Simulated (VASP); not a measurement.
The system is HoMoN2.

```
Ho Mo N
1.0
     3.81389    0.00000    0.00000
    -1.90695    3.30293    0.00000
     0.00000    0.00000    4.66971
Ho Mo N
1 1 2
Direct
  0.00000 0.00000 0.00000
  0.00000 0.00000 0.50000
  0.33333 0.66667 0.29965
  0.66667 0.33333 0.70035
```

The cell was generated, and may not be a known phase.

| Property | Result |
| --- | --- |
| Program | VASP 6.6.1 |
| Task | relaxation of cell and atoms |
| Functional | PBE |
| Potentials or basis | VASP PAW PBE potentials, release 64 (Ho_3, Mo_sv, N), 4f in core |
| Cutoff | 600 eV |
| k mesh | 4 × 4 × 3 |
| Occupations | gaussian, width 0.15 eV |
| Spin | collinear spin |
| Starting moments | [0.0, 1.0, 0.0, 0.0] μB |

At the start: pressure -4.0 GPa; volume 14.71 Å³/atom.

**Question.** How do energy, volume and symmetry change on relaxing?

**Answer.** Over 9 steps the energy falls by 1355.1 meV/atom and the volume is 12.04 Å³/atom (-18.1 %); space group P-3m1 (No. 164, to 0.1 Å) before and after; moment 0.00 μB per cell.

The path:
```
step  energy change (eV)  largest force (eV/Å)  pressure (GPa)  volume (Å³)
   1              0.0000                0.5469           -3.96        58.82
   2             -5.1885                0.2926          -13.92        51.74
   3             -5.1408                0.4814          -15.71        52.88
   4             -5.1709                0.4150          -15.31        52.57
   5             -4.9831                1.0597           30.13        43.55
   6             -5.3865                0.6773           -0.14        48.50
   7             -5.3867                0.6843            0.34        48.40
   8             -5.4155                0.2603            0.28        48.25
   9             -5.4205                0.0056            0.41        48.16
```

Final structure:
```cif
data_structure
_symmetry_space_group_name_H-M 'P 1'
_symmetry_Int_Tables_number 1
_cell_length_a 3.0895
_cell_length_b 3.0895
_cell_length_c 5.8265
_cell_angle_alpha 90.000
_cell_angle_beta 90.000
_cell_angle_gamma 120.000
_cell_volume 48.16
loop_
_atom_site_label
_atom_site_type_symbol
_atom_site_fract_x
_atom_site_fract_y
_atom_site_fract_z
_atom_site_occupancy
Ho1 Ho 0.00000 0.00000 0.00000 1
Mo1 Mo 0.00000 0.00000 0.50000 1
N1 N 0.33333 0.66667 0.28465 1
N2 N 0.66667 0.33333 0.71535 1
```

Caveat: the k points lie up to 0.59 Å⁻¹ apart in the final cell; the magnetic or orbital state may not be the lowest; the volume moved by over 15 % at a fixed basis, so the end points are rough; the moments typed at the start vanished in this run.

Cost: the PBE cell relaxation behind this (4 atoms in its input) took 4.2 min (wall time) on one MPI rank of AMD EPYC 7R13 (Zen 3). Launch command: `mpirun -np 1 vasp_std > vasp.out`. The host was shared with other jobs.
